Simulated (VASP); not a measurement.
# C (P6_3/mmc) in VASP: notebook

Runs on C. Level: LDA. Tasks: single point.

Program: VASP 6.6.1. These are calculated values, not measurements. Logs are shortened: lines on timing, memory, paths and dates and some standing lists are left out, and cuts for length are marked.

**1. The cell of the first run**

The structure is hexagonal, space group P6_3/mmc (No. 194). The conventional cell has a = 2.577 Å, b = 2.577 Å, c = 7.639 Å, α = 90.00°, β = 90.00°, γ = 120.00°. C (site symmetry 3m) has 4 C at 1.40 to 1.57 Å within 1.9 Å. Within 1.9 Å of C (site symmetry 3m) lie 4 C at 1.43 to 1.57 Å.

**2. Single point, LDA (atoms displaced along a vibrational mode, the cell strained)**

Contents of INCAR:

```
  ALGO = Normal
  EDIFF = 1E-6
  ENCUT = 520
  ISIF = 2
  ISMEAR = 0
  LASPH = T
  LCHARG = F
  LREAL = F
  LWAVE = F
  NBANDS = 26
  NELM = 100
  PREC = Accurate
  SIGMA = 0.05
```

Contents of KPOINTS:

```
k-points
0
Gamma
  12 12 4
```

Contents of POSCAR:

```
C
1.0
    2.5767618147      0.0000000000      0.0000000000
   -1.2883809073      2.2315411910      0.0000000000
    0.0000000000      0.0000000000      7.6392674604
C
8
Direct
    0.0000000000      0.0000000000      0.0914756587
    0.0000000000      0.0000000000      0.5914756587
    0.0000000000      0.0000000000      0.4085243413
    0.0000000000      0.0000000000      0.9085243413
    0.3333333333      0.6666666667      0.1566801912
    0.6666666667      0.3333333333      0.6566801912
    0.3333333333      0.6666666667      0.3433198088
    0.6666666667      0.3333333333      0.8433198088
```

Potentials or basis: VASP PAW LDA potentials, release 64 (C).

Run with:

```
cat potpaw_LDA.64/C/POTCAR > POTCAR
mpirun -np 1 vasp_std > vasp.out
```

OUTCAR:

```text
EDIFF = 1E-6
   ENCUT = 520
   ISIF = 2
   ISMEAR = 0
   LASPH = T
   LREAL = F
   NELM = 100
   PREC = Accurate

 ion  position               nearest neighbor table
   1  0.000  0.000  0.091-   4 1.40   5 1.57   5 1.57   5 1.57
   2  0.000  0.000  0.591-   3 1.40   6 1.57   6 1.57   6 1.57
   3  0.000  0.000  0.409-   2 1.40   7 1.57   7 1.57   7 1.57
   4  0.000  0.000  0.909-   1 1.40   8 1.57   8 1.57   8 1.57
   5  0.333  0.667  0.157-   7 1.43   1 1.57   1 1.57   1 1.57
   6  0.667  0.333  0.657-   8 1.43   2 1.57   2 1.57   2 1.57
   7  0.333  0.667  0.343-   5 1.43   3 1.57   3 1.57   3 1.57
   8  0.667  0.333  0.843-   6 1.43   4 1.57   4 1.57   4 1.57

  LATTYP: Found a hexagonal cell.
 ALAT       =     2.5767618147
 C/A-ratio  =     2.9646773779

  Lattice vectors:

 A1 = (   2.5767618147,   0.0000000000,   0.0000000000)
 A2 = (  -1.2883809073,   2.2315411910,   0.0000000000)
 A3 = (   0.0000000000,   0.0000000000,   7.6392674604)

Analysis of symmetry for initial positions (statically):
=====================================================================
 Subroutine PRICEL returns:
 Original cell was already a primitive cell.

 Routine SETGRP: Setting up the symmetry group for a
 hexagonal supercell.

 Subroutine GETGRP returns: Found 24 space group operations
 (whereof 12 operations were pure point group operations)
 out of a pool of 24 trial point group operations.

The static configuration has the point symmetry D_3d.
 The point group associated with its full space group is D_6h.

Analysis of symmetry for dynamics (positions and initial velocities):
=====================================================================
 Subroutine PRICEL returns:
 Original cell was already a primitive cell.

 Routine SETGRP: Setting up the symmetry group for a
 hexagonal supercell.

 Subroutine GETGRP returns: Found 24 space group operations
 (whereof 12 operations were pure point group operations)
 out of a pool of 24 trial point group operations.

The dynamic configuration has the point symmetry D_3d.
 The point group associated with its full space group is D_6h.

 Subroutine INISYM returns: Found 24 space group operations
 (whereof 12 operations are pure point group operations),
 and found     1 'primitive' translations

----------------------------------------------------------------------------------------

                                     Primitive cell

  volume of cell :      43.9269

  direct lattice vectors                    reciprocal lattice vectors
     2.576761815  0.000000000  0.000000000     0.388083988  0.224060395  0.000000000
    -1.288380907  2.231541191  0.000000000     0.000000000  0.448120789  0.000000000
     0.000000000  0.000000000  7.639267460     0.000000000  0.000000000  0.130902604

  length of vectors
     2.576761815  2.576761815  7.639267460     0.448120789  0.448120789  0.130902604

  position of ions in fractional coordinates (direct lattice)
     0.000000000  0.000000000  0.091475659
     0.000000000  0.000000000  0.591475659
     0.000000000  0.000000000  0.408524341
     0.000000000  0.000000000  0.908524341
     0.333333333  0.666666667  0.156680191
     0.666666667  0.333333333  0.656680191
     0.333333333  0.666666667  0.343319809
     0.666666667  0.333333333  0.843319809

  ion indices of the primitive-cell ions
   primitive index   ion index
                 1           1
                 2           2
                 3           3
                 4           4
                 5           5
                 6           6
                 7           7
                 8           8

----------------------------------------------------------------------------------------

 KPOINTS: k-points

Automatic generation of k-mesh.
 Grid dimensions read from file:
 generate k-points for:   12   12    4

 Generating k-lattice:

  Cartesian coordinates                     Fractional coordinates (reciprocal lattice)
     0.032340332  0.018671700  0.000000000     0.083333333  0.000000000  0.000000000
     0.000000000  0.037343399  0.000000000     0.000000000  0.083333333  0.000000000
     0.000000000  0.000000000  0.032725651     0.000000000  0.000000000  0.250000000

  Length of vectors
     0.037343399  0.037343399  0.032725651

  Shift w.r.t. Gamma in fractional coordinates (k-lattice)
     0.000000000  0.000000000  0.000000000

 Subroutine IBZKPT returns following result:
 ===========================================

 Found     57 irreducible k-points:

 Following reciprocal coordinates:
            Coordinates               Weight
  0.000000  0.000000  0.000000      1.000000
  0.083333 -0.000000  0.000000      6.000000
  0.166667  0.000000  0.000000      6.000000
  0.250000  0.000000  0.000000      6.000000
  0.333333  0.000000  0.000000      6.000000
  0.416667 -0.000000  0.000000      6.000000
[... 16 lines left out ...]
  0.250000  0.000000  0.250000     12.000000
  0.333333  0.000000  0.250000     12.000000
 [... further k-points ...]
   k-points           NKPTS =     57   k-points in BZ     NKDIM =     57   number of bands    NBANDS=     26
   number of dos      NEDOS =    301   number of ions     NIONS =      8
   total plane-waves  NPLWV =  24000
   dimension x,y,z NGX =    20 NGY =   20 NGZ =   60
   dimension x,y,z NGXF=    40 NGYF=   40 NGZF=  120
   ions per type =               8
   NGX,Y,Z   is equivalent  to a cutoff of  12.90, 12.90, 13.06 a.u.
   NGXF,Y,Z  is equivalent  to a cutoff of  25.81, 25.81, 26.11 a.u.
 SYSTEM =  unknown system
   PREC   = accura    normal or accurate (medium, high low for compatibility)
   ISTART =      0    job   : 0-new  1-cont  2-samecut
   ICHARG =      2    charge: 1-file 2-atom 10-const
   ISPIN  =      1    spin polarized calculation?
   LNONCOLLINEAR =      F non collinear calculations
   LSORBIT =      F    spin-orbit coupling
   LASPH  =      T    aspherical Exc in radial PAW
   ENCUT  =  520.0 eV  38.22 Ry    6.18 a.u.   4.79  4.79 14.20*2*pi/ulx,y,z
   NELM   =    100;   NELMIN=  2; NELMDL= -5     # of ELM steps
   EDIFF  = 0.1E-05   stopping-criterion for ELM
   LREAL  =      F    real-space projection
   EDIFFG = 0.1E-04   stopping-criterion for IOM
   NSW    =      0    number of steps for IOM
   IBRION =     -1    ionic relax: 0-MD 1-quasi-New 2-CG
   NFREE  =      0    steps in history (QN), initial steepest desc. (CG)
   ISIF   =      2    stress and relaxation
   ISYM   =      2    0-nonsym 1-usesym 2-fastsym
   POTIM  = 0.5000    time-step for ionic-motion
   TEBEG  =    0.0;   TEEND  =   0.0 temperature during run
   PSTRESS=    0.0 pullay stress
   NELECT =      32.0000    total number of electrons
   NUPDOWN=      -1.0000    fix difference up-down
   EMIN   =  10.00;   EMAX   =-10.00  energy-range for DOS
   EFERMI =   0.00;   METHOD = LEGACY
   ISMEAR =     0;   SIGMA  =   0.05  broadening in eV -4-tet -1-fermi 0-gaus
   EFERMI_NEDOS =   21; number of points for ismear=-14 and -15
   IALGO  =     38    algorithm
   IMIX   =      4    mixing-type and parameters
     AMIX     =   0.40;   BMIX     =  1.00
     AMIX_MAG =   1.60;   BMIX_MAG =  1.00
  volume/ion in A,a.u.               =       5.49        37.05
  Fermi-wavevector in a.u.,A,eV,Ry     =   1.473040  2.783642 29.522556  2.169847
  Thomas-Fermi vector in A             =   2.587981
   LORBIT       =      0    0 simple, 1 ext, 2 COOP (PROOUT), +10 PAW based schemes
   GGA     = CA    functional components
   LHFCALC =     F    Hartree Fock is set to
   AEXX    =    0.0000 exact exchange contribution
   IVDW    =     0    specifies the selected vdW correction
   LEPSILON=     F    determine dielectric tensor
   LRPA    =     F    only Hartree local field effects (RPA)
 non-spin polarized calculation
 Gauss-broadening in eV      SIGMA  =   0.05
  energy-cutoff  :      520.00
  volume of cell :       43.93
 maximum number of plane-waves:      1198
 NGX is ok and might be reduce to    20

 number of electron      31.9999999 magnetization

 Free energy of the ion-electron system (eV)
  ---------------------------------------------------
  ext. energy  EPLUGINS =         0.00000000
  ---------------------------------------------------
  free energy    TOTEN  =       -79.33536914 eV

  energy without entropy =      -79.33536914  energy(sigma->0) =      -79.33536914

 E-fermi :  10.8879     XC(G=0): -13.6407

 val. band max:       10.6708226961   @ k =   0.0000   0.0000   0.0000
 cond. band min:      13.5679675016   @ k =   0.5000   0.0000   0.0000
 fundamental gap:      2.8971448055
 Fermi energy:        10.8879196773

 k-point     1 :       0.0000    0.0000    0.0000
  band No.  band energies     occupation
      1     -11.6252      2.00000
      2      -9.6874      2.00000
      3      -9.5817      2.00000
      4      -3.9589      2.00000
      5      -3.8018      2.00000
      6       4.3694      2.00000
[... 18 lines left out ...]
     25      18.1756      0.00000
     26      18.1756      0.00000

 k-point     2 :       0.0833   -0.0000    0.0000
  band No.  band energies     occupation
      1     -11.4631      2.00000
      2      -9.5280      2.00000
      3      -9.4230      2.00000
      4      -3.8176      2.00000
      5      -3.6639      2.00000
      6       4.3448      2.00000
[... 18 lines left out ...]
     25      18.4492      0.00000
     26      18.6659      0.00000

 k-point     3 :       0.1667    0.0000    0.0000
  band No.  band energies     occupation
      1     -10.9788      2.00000
      2      -9.0524      2.00000
      3      -8.9499      2.00000
      4      -3.3959      2.00000
      5      -3.2678      2.00000
      6       3.4808      2.00000
[... 18 lines left out ...]
     25      19.3860      0.00000
     26      19.8291      0.00000

 k-point     4 :       0.2500    0.0000    0.0000
  band No.  band energies     occupation
      1     -10.1795      2.00000
      2      -8.2697      2.00000
      3      -8.1732      2.00000
      4      -2.7056      2.00000
      5      -2.7022      2.00000
      6       1.2991      2.00000
[... 18 lines left out ...]
     25      20.6808      0.00000
     26      20.7272      0.00000

 k-point     5 :       0.3333    0.0000    0.0000
  band No.  band energies     occupation
      1      -9.0823      2.00000
      2      -7.2034      2.00000
      3      -7.1248      2.00000
      4      -2.4526      2.00000
      5      -1.8071      2.00000
      6      -0.5864      2.00000
[... 18 lines left out ...]
     25      21.8206      0.00000
     26      21.8574      0.00000

 k-point     6 :       0.4167   -0.0000    0.0000
  band No.  band energies     occupation
      1      -7.7365      2.00000
      2      -5.9650      2.00000
      3      -5.9339      2.00000
      4      -3.5650      2.00000
      5      -1.9904      2.00000
      6      -1.8619      2.00000
[... 427 lines left out ...]
 k-point    21 :       0.0833   -0.0000    0.2500
  band No.  band energies     occupation
      1     -11.3381      2.00000
      2     -10.3425      2.00000
      3      -8.3708      2.00000
      4      -5.4902      2.00000
      5      -1.8202      2.00000
      6       2.3312      2.00000
[... 18 lines left out ...]
     25      18.7256      0.00000
     26      18.8238      0.00000

 k-point    22 :       0.1667    0.0000    0.2500
  band No.  band energies     occupation
      1     -10.8543      2.00000
      2      -9.8633      2.00000
      3      -7.9038      2.00000
      4      -5.0521      2.00000
      5      -1.4612      2.00000
      6       2.3956      2.00000
[... 18 lines left out ...]
     25      19.9451      0.00000
     26      20.0557      0.00000

 k-point    23 :       0.2500    0.0000    0.2500
  band No.  band energies     occupation
      1     -10.0560      2.00000
      2      -9.0739      2.00000
      3      -7.1393      2.00000
      4      -4.3508      2.00000
      5      -0.9895      2.00000
      6       1.3966      2.00000
[... 18 lines left out ...]
     25      21.3074      0.00000
     26      21.6944      0.00000

 k-point    24 :       0.3333    0.0000    0.2500
  band No.  band energies     occupation
      1      -8.9607      2.00000
      2      -7.9962      2.00000
      3      -6.1161      2.00000
      4      -3.5168      2.00000
      5      -1.3407      2.00000
      6      -0.3269      2.00000
[... 18 lines left out ...]
     25      22.1674      0.00000
     26      23.2466      0.00000

 [... further k-points ...]
[... 5 lines left out ...]
  --------------------------------------------------------------------------------------
  -------------------------------------------------------------------------------------
  Total      -10.8335137    -10.8335137     32.7882623     -0.0000000      0.0000000      0.0000000
  in kB     -395.1382041   -395.1382041   1195.9088601     -0.0000000      0.0000000      0.0000000
  external PRESSURE =     135.2108173 kB  Pullay stress =       0.0000000 kB

 VOLUME and BASIS-vectors are now :
 -----------------------------------------------------------------------------
  energy-cutoff  :      520.00
  volume of cell :       43.93
      direct lattice vectors                 reciprocal lattice vectors
     2.576761815  0.000000000  0.000000000     0.388083988  0.224060395  0.000000000
    -1.288380907  2.231541191  0.000000000     0.000000000  0.448120789  0.000000000
     0.000000000  0.000000000  7.639267460     0.000000000  0.000000000  0.130902604

 POSITION                                       TOTAL-FORCE (eV/Angst)
 -----------------------------------------------------------------------------------
      0.00000      0.00000      0.69881        -0.000000     -0.000000      2.262905
      0.00000      0.00000      4.51844         0.000000      0.000000      2.262905
      0.00000      0.00000      3.12083        -0.000000     -0.000000     -2.262905
      0.00000      0.00000      6.94046        -0.000000     -0.000000     -2.262905
     -0.00000      1.48769      1.19692         0.000000      0.000000     -2.214191
      1.28838      0.74385      5.01656        -0.000000      0.000000     -2.214191
     -0.00000      1.48769      2.62271         0.000000     -0.000000      2.214191
      1.28838      0.74385      6.44235         0.000000      0.000000      2.214191
 -----------------------------------------------------------------------------------
    total drift:                                0.000000      0.000000     -0.000000

  FREE ENERGIE OF THE ION-ELECTRON SYSTEM (eV)
  ---------------------------------------------------
  free  energy   TOTEN  =       -79.3353691404 eV

  energy  without entropy=      -79.3353691404  energy(sigma->0) =      -79.33536914
```

Run time: 41 s. Hardware: 1 thread of Intel Xeon 8481C, shared host; peak memory 0.16 GiB.

Results:

- Free energy: -79.3354 eV
- Pressure: 13.5 GPa
- Largest force: 2.263 eV/Å
- Band gap on the k mesh: 2.90 eV (least direct gap 3.63 eV)

Forces in eV/Å, atoms in the order of the input:
```
C    0.000  0.000  2.263
C    0.000  0.000  2.263
C    0.000  0.000 -2.263
C    0.000  0.000 -2.263
C    0.000  0.000 -2.214
C    0.000  0.000 -2.214
C    0.000  0.000  2.214
C    0.000  0.000  2.214
```

Stress tensor (GPa, compression positive):
```
-39.51   0.00   0.00
  0.00 -39.51   0.00
  0.00   0.00 119.59
```

Levels at points of the mesh, in eV from the valence-band top:
```
           k point  band 13  band 14  band 15  band 16  band 17  band 18  band 19  band 20
(0.00, 0.00, 0.00)    -2.75    -1.21     0.00     0.00     3.63     3.63     5.96     6.17
(0.50, 0.00, 0.00)    -5.66    -4.61    -4.03    -2.59     2.90     4.58     5.03     6.79
(0.00, 0.00, 0.50)    -1.17    -1.17    -1.17    -1.17     4.91     4.91     4.91     4.91
(0.50, 0.00, 0.50)    -5.21    -5.21    -3.77    -3.77     3.38     3.38     6.90     6.90
```

Caveat: the cell differs from its parent crystal (atoms displaced along a vibrational mode, the cell strained); the stress differs along the axes, from -40 to 120 GPa; forces of over 1 eV/Å act on the atoms, so gaps and moduli don't describe the material at rest.

[end of part 1 of 2]
